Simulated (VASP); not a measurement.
# SiSbSe (Immm) in VASP: single point with PBE

Aim: the single point of SiSbSe with PBE.

Everything below comes from runs of VASP 6.6.1. Logs are shortened: lines on timing, memory, paths and dates and some standing lists are left out, and cuts for length are marked.

## (1) The cell of the first run

The structure is orthorhombic, space group Immm (No. 71). The conventional cell has a = 4.982 Å, b = 5.600 Å, c = 5.725 Å, α = 90.00°, β = 90.00°, γ = 90.00°. Within 3.3 Å of Si (site symmetry mmm) lie 2 Se at 2.49 Å and 2 Sb at 2.80 Å. Within 3.8 Å of Sb (site symmetry mmm) lie 6 Si at 2.80 to 3.79 Å and 6 Se at 2.86 to 3.75 Å. Se (site symmetry mmm) has 2 Si at 2.49 Å and 2 Sb at 2.86 Å within 3.3 Å.

The cell was generated, and may not be a known phase.

## (2) Single point, PBE

File INCAR:

```
SYSTEM = SiSbSe
ALGO = Normal
EDIFF = 1E-6
ENCUT = 500
GGA = PE
GGA_COMPAT = .FALSE.
ISIF = 2
ISMEAR = 0
LASPH = .TRUE.
LCHARG = .FALSE.
LREAL = .FALSE.
LWAVE = .FALSE.
NBANDS = 14
NELM = 120
PREC = Accurate
SIGMA = 0.2
```

File KPOINTS:

```
k-points
0
G
  6 6 6
  0 0 0
```

File POSCAR:

```
SiSbSe
1.0
   -2.8626639611      2.8001564251      2.4909827564
    2.8626639611     -2.8001564251      2.4909827564
    2.8626639611      2.8001564251     -2.4909827564
Si Sb Se
1 1 1
Direct
    0.0000000000      0.0000000000      0.0000000000
    0.5000000000      0.0000000000      0.5000000000
    0.5000000000      0.5000000000      0.0000000000
```

Potentials or basis: VASP PAW PBE potentials, release 64 (Si, Sb, Se).

On the command line:

```sh
> cat potpaw_PBE.64/Si/POTCAR potpaw_PBE.64/Sb/POTCAR potpaw_PBE.64/Se/POTCAR > POTCAR
> mpirun -np 1 vasp_std > vasp.out
```

OUTCAR:

```text
SYSTEM = SiSbSe
   EDIFF = 1E-6
   ENCUT = 500
   GGA = PE
   ISIF = 2
   ISMEAR = 0
   LASPH = .TRUE.
   LREAL = .FALSE.
   NELM = 120
   PREC = Accurate

 ion  position               nearest neighbor table
   1  0.000  0.000  0.000-   3 2.49   3 2.49   2 2.80   2 2.80
   2  0.500  0.000  0.500-   1 2.80   1 2.80   3 2.86   3 2.86
   3  0.500  0.500  0.000-   1 2.49   1 2.49   2 2.86   2 2.86

  LATTYP: Found a body centered orthorhombic cell.
 ALAT       =     4.9819655128
 B/A-ratio  =     1.1241171453
 C/A-ratio  =     1.1492106695

  Lattice vectors:

 A1 = (  -2.8626639611,   2.8001564251,  -2.4909827564)
 A2 = (  -2.8626639611,  -2.8001564251,   2.4909827564)
 A3 = (   2.8626639611,   2.8001564251,   2.4909827564)

Analysis of symmetry for initial positions (statically):
=====================================================================
 Subroutine PRICEL returns:
 Original cell was already a primitive cell.

 Routine SETGRP: Setting up the symmetry group for a
 body centered orthorhombic supercell.

 Subroutine GETGRP returns: Found  8 space group operations
 (whereof  8 operations were pure point group operations)
 out of a pool of  8 trial point group operations.

The static configuration has the point symmetry D_2h.

Analysis of symmetry for dynamics (positions and initial velocities):
=====================================================================
 Subroutine PRICEL returns:
 Original cell was already a primitive cell.

 Routine SETGRP: Setting up the symmetry group for a
 body centered orthorhombic supercell.

 Subroutine GETGRP returns: Found  8 space group operations
 (whereof  8 operations were pure point group operations)
 out of a pool of  8 trial point group operations.

The dynamic configuration has the point symmetry D_2h.

 Subroutine INISYM returns: Found  8 space group operations
 (whereof  8 operations are pure point group operations),
 and found     1 'primitive' translations

----------------------------------------------------------------------------------------

                                     Primitive cell

  volume of cell :      79.8699

  direct lattice vectors                    reciprocal lattice vectors
    -2.862663961  2.800156425  2.490982756     0.000000000  0.178561453  0.200723991
     2.862663961 -2.800156425  2.490982756     0.174662485  0.000000000  0.200723991
     2.862663961  2.800156425 -2.490982756     0.174662485  0.178561453  0.000000000

  length of vectors
     4.716006367  4.716006367  4.716006367     0.268652774  0.266077252  0.249782257

  position of ions in fractional coordinates (direct lattice)
     0.000000000  0.000000000  0.000000000
     0.500000000  0.000000000  0.500000000
     0.500000000  0.500000000  0.000000000

  ion indices of the primitive-cell ions
   primitive index   ion index
                 1           1
                 2           2
                 3           3

----------------------------------------------------------------------------------------

 KPOINTS: k-points

Automatic generation of k-mesh.
 Grid dimensions read from file:
 generate k-points for:    6    6    6

 Generating k-lattice:

  Cartesian coordinates                     Fractional coordinates (reciprocal lattice)
     0.000000000  0.029760242  0.033453998     0.166666667  0.000000000  0.000000000
     0.029110414  0.000000000  0.033453998    -0.000000000  0.166666667  0.000000000
     0.029110414  0.029760242  0.000000000    -0.000000000  0.000000000  0.166666667

  Length of vectors
     0.044775462  0.044346209  0.041630376

  Shift w.r.t. Gamma in fractional coordinates (k-lattice)
     0.000000000  0.000000000  0.000000000

 Subroutine IBZKPT returns following result:
 ===========================================

 Found     46 irreducible k-points:

 Following reciprocal coordinates:
            Coordinates               Weight
  0.000000  0.000000  0.000000      1.000000
  0.166667 -0.000000  0.000000      4.000000
  0.333333 -0.000000  0.000000      4.000000
  0.500000  0.000000  0.000000      2.000000
 -0.000000  0.166667  0.000000      4.000000
  0.166667  0.166667  0.000000      8.000000
[... 16 lines left out ...]
 -0.166667  0.166667  0.166667      2.000000
  0.166667  0.333333  0.166667      4.000000
 [... further k-points ...]
   k-points           NKPTS =     46   k-points in BZ     NKDIM =     46   number of bands    NBANDS=     14
   number of dos      NEDOS =    301   number of ions     NIONS =      3
   total plane-waves  NPLWV =  46656
   dimension x,y,z NGX =    36 NGY =   36 NGZ =   36
   dimension x,y,z NGXF=    72 NGYF=   72 NGZF=   72
   ions per type =               1   1   1
   NGX,Y,Z   is equivalent  to a cutoff of  12.69, 12.69, 12.69 a.u.
   NGXF,Y,Z  is equivalent  to a cutoff of  25.38, 25.38, 25.38 a.u.
 SYSTEM =  SiSbSe
   PREC   = accura    normal or accurate (medium, high low for compatibility)
   ISTART =      0    job   : 0-new  1-cont  2-samecut
   ICHARG =      2    charge: 1-file 2-atom 10-const
   ISPIN  =      1    spin polarized calculation?
   LNONCOLLINEAR =      F non collinear calculations
   LSORBIT =      F    spin-orbit coupling
   LASPH  =      T    aspherical Exc in radial PAW
   ENCUT  =  500.0 eV  36.75 Ry    6.06 a.u.   8.60  8.60  8.60*2*pi/ulx,y,z
   NELM   =    120;   NELMIN=  2; NELMDL= -5     # of ELM steps
   EDIFF  = 0.1E-05   stopping-criterion for ELM
   LREAL  =      F    real-space projection
   EDIFFG = 0.1E-04   stopping-criterion for IOM
   NSW    =      0    number of steps for IOM
   IBRION =     -1    ionic relax: 0-MD 1-quasi-New 2-CG
   NFREE  =      0    steps in history (QN), initial steepest desc. (CG)
   ISIF   =      2    stress and relaxation
   ISYM   =      2    0-nonsym 1-usesym 2-fastsym
   POTIM  = 0.5000    time-step for ionic-motion
   TEBEG  =    0.0;   TEEND  =   0.0 temperature during run
   PSTRESS=    0.0 pullay stress
   NELECT =      15.0000    total number of electrons
   NUPDOWN=      -1.0000    fix difference up-down
   EMIN   =  10.00;   EMAX   =-10.00  energy-range for DOS
   EFERMI =   0.00;   METHOD = LEGACY
   ISMEAR =     0;   SIGMA  =   0.20  broadening in eV -4-tet -1-fermi 0-gaus
   EFERMI_NEDOS =   21; number of points for ismear=-14 and -15
   IALGO  =     38    algorithm
   IMIX   =      4    mixing-type and parameters
     AMIX     =   0.40;   BMIX     =  1.00
     AMIX_MAG =   1.60;   BMIX_MAG =  1.00
  volume/ion in A,a.u.               =      26.62       179.66
  Fermi-wavevector in a.u.,A,eV,Ry     =   0.937513  1.771643 11.958586  0.878931
  Thomas-Fermi vector in A             =   2.064632
   LORBIT       =      0    0 simple, 1 ext, 2 COOP (PROOUT), +10 PAW based schemes
   GGA     = PE    functional components
   LHFCALC =     F    Hartree Fock is set to
   AEXX    =    0.0000 exact exchange contribution
   IVDW    =     0    specifies the selected vdW correction
   LEPSILON=     F    determine dielectric tensor
   LRPA    =     F    only Hartree local field effects (RPA)
 non-spin polarized calculation
 Gauss-broadening in eV      SIGMA  =   0.20
  energy-cutoff  :      500.00
  volume of cell :       79.87
 maximum number of plane-waves:      2049
 NGX is ok and might be reduce to    36

 number of electron      15.0000001 magnetization

 Free energy of the ion-electron system (eV)
  ---------------------------------------------------
  ext. energy  EPLUGINS =         0.00000000
  ---------------------------------------------------
  free energy    TOTEN  =       -11.43968145 eV

  energy without entropy =      -11.38685372  energy(sigma->0) =      -11.41326758

 E-fermi :   4.9839     XC(G=0):  -9.2610

 val. band max:        4.9714383989   @ k =   0.5000   0.5000   0.3333
 cond. band min:       4.9903325577   @ k =  -0.3333   0.5000   0.3333
 fundamental gap:      0.0188941588
 Fermi energy:         4.9839133877

 k-point     1 :       0.0000    0.0000    0.0000
  band No.  band energies     occupation
      1      -9.2509      2.00000
      2      -3.4620      2.00000
      3      -0.0224      2.00000
      4       0.4393      2.00000
      5       0.5643      2.00000
      6       1.7029      2.00000
      7       3.5128      2.00000
      8       5.3026      0.02422
      9       5.6600      0.00000
     10       8.2068      0.00000
     11       8.6505      0.00000
     12       8.7945      0.00000
     13       9.6279      0.00000
     14       9.7695      0.00000

 k-point     2 :       0.1667   -0.0000    0.0000
  band No.  band energies     occupation
      1      -9.1134      2.00000
      2      -3.6921      2.00000
      3      -1.3419      2.00000
      4       0.4260      2.00000
      5       1.3985      2.00000
      6       2.6125      2.00000
      7       3.3434      2.00000
      8       5.0393      0.69529
      9       5.1701      0.18798
     10       8.6116      0.00000
     11       9.5864      0.00000
     12       9.6141      0.00000
     13      10.2010      0.00000
     14      10.4194      0.00000

 k-point     3 :       0.3333   -0.0000    0.0000
  band No.  band energies     occupation
      1      -8.8004      2.00000
      2      -3.9679      2.00000
      3      -2.8028      2.00000
      4       0.1758      2.00000
      5       2.1105      2.00000
      6       2.9994      2.00000
      7       4.5446      1.99811
      8       4.8129      1.77344
      9       5.3640      0.00720
     10       8.3378      0.00000
     11       9.1627      0.00000
     12       9.2779      0.00000
     13      11.2380      0.00000
     14      11.2457      0.00000

 k-point     4 :       0.5000    0.0000    0.0000
  band No.  band energies     occupation
      1      -8.6180      2.00000
      2      -3.8583      2.00000
      3      -3.6303      2.00000
      4       0.0615      2.00000
      5       1.8126      2.00000
      6       3.9967      2.00000
      7       4.3100      2.00000
      8       5.9602      0.00000
      9       6.2304      0.00000
     10       6.8450      0.00000
     11       7.6602      0.00000
     12       9.5579      0.00000
     13      12.2559      0.00000
     14      12.9337      0.00000

 k-point     5 :      -0.0000    0.1667    0.0000
  band No.  band energies     occupation
      1      -9.0991      2.00000
      2      -3.9702      2.00000
      3      -1.0202      2.00000
      4       1.1367      2.00000
      5       1.5912      2.00000
      6       1.8700      2.00000
      7       3.1898      2.00000
      8       4.3752      1.99998
      9       5.7797      0.00000
     10       8.5558      0.00000
     11       8.7543      0.00000
[... 276 lines left out ...]
 k-point    22 :       0.3333    0.1667    0.1667
  band No.  band energies     occupation
      1      -8.5161      2.00000
      2      -4.3933      2.00000
      3      -3.7927      2.00000
      4       1.2300      2.00000
      5       2.0758      2.00000
      6       3.9629      2.00000
      7       4.9239      1.32884
      8       5.9734      0.00000
      9       6.6119      0.00000
     10       6.8217      0.00000
     11       6.9703      0.00000
     12       7.5140      0.00000
     13      11.4351      0.00000
     14      11.4689      0.00000

 k-point    23 :      -0.1667    0.1667    0.1667
  band No.  band energies     occupation
      1      -9.0151      2.00000
      2      -4.3056      2.00000
      3      -0.1954      2.00000
      4       0.1088      2.00000
      5       1.0389      2.00000
      6       2.7399      2.00000
      7       3.8251      2.00000
      8       4.8356      1.70572
      9       4.8954      1.46839
     10       6.9603      0.00000
     11       9.2161      0.00000
     12       9.6359      0.00000
     13      10.5137      0.00000
     14      11.1221      0.00000

 k-point    24 :       0.1667    0.3333    0.1667
  band No.  band energies     occupation
      1      -8.4831      2.00000
      2      -4.8930      2.00000
      3      -3.2767      2.00000
      4       1.2447      2.00000
      5       2.9813      2.00000
      6       3.7561      2.00000
      7       4.2404      2.00000
      8       5.1003      0.41068
      9       5.9599      0.00000
     10       6.7188      0.00000
     11       7.3912      0.00000
     12       9.0108      0.00000
     13      11.0916      0.00000
     14      11.3023      0.00000

 [... further k-points ...]

------------------------ aborting loop because EDIFF is reached ----------------------------------------

  FORCE on cell =-STRESS in cart. coord.  units (eV):
  Direction    XX          YY          ZZ          XY          YZ          ZX
  --------------------------------------------------------------------------------------
  -------------------------------------------------------------------------------------
  Total       -0.1085985     -0.0228584     -0.0178907      0.0000000      0.0000000      0.0000000
  in kB       -2.1784671     -0.4585350     -0.3588839      0.0000000      0.0000000      0.0000000
  external PRESSURE =      -0.9986286 kB  Pullay stress =       0.0000000 kB

 VOLUME and BASIS-vectors are now :
 -----------------------------------------------------------------------------
  energy-cutoff  :      500.00
  volume of cell :       79.87
      direct lattice vectors                 reciprocal lattice vectors
    -2.862663961  2.800156425  2.490982756     0.000000000  0.178561453  0.200723991
     2.862663961 -2.800156425  2.490982756     0.174662485  0.000000000  0.200723991
     2.862663961  2.800156425 -2.490982756     0.174662485  0.178561453  0.000000000

 POSITION                                       TOTAL-FORCE (eV/Angst)
 -----------------------------------------------------------------------------------
      0.00000      0.00000      0.00000        -0.000000     -0.000000      0.000000
      0.00000      2.80016      0.00000        -0.000000      0.000000     -0.000000
      0.00000      0.00000      2.49098         0.000000      0.000000      0.000000
 -----------------------------------------------------------------------------------
    total drift:                                0.000000     -0.000000     -0.000000

  FREE ENERGIE OF THE ION-ELECTRON SYSTEM (eV)
  ---------------------------------------------------
  free  energy   TOTEN  =       -11.4396814486 eV

  energy  without entropy=      -11.3868537167  energy(sigma->0) =      -11.41326758
```

It took 29 s on 1 thread of Intel Xeon (Emerald Rapids), shared host; peak memory 0.24 GiB.

Results:

```
Free energy            : -11.4397 eV
Pressure               : -0.1 GPa
Band gap on the k mesh : zero (an odd number of electrons rules out a gap without spin polarisation)
```

Caveat: spin-orbit coupling is left out, which moves the levels of the heavy elements; an odd number of electrons without spin polarisation forces a metal; a magnetic or distorted state may lie lower.
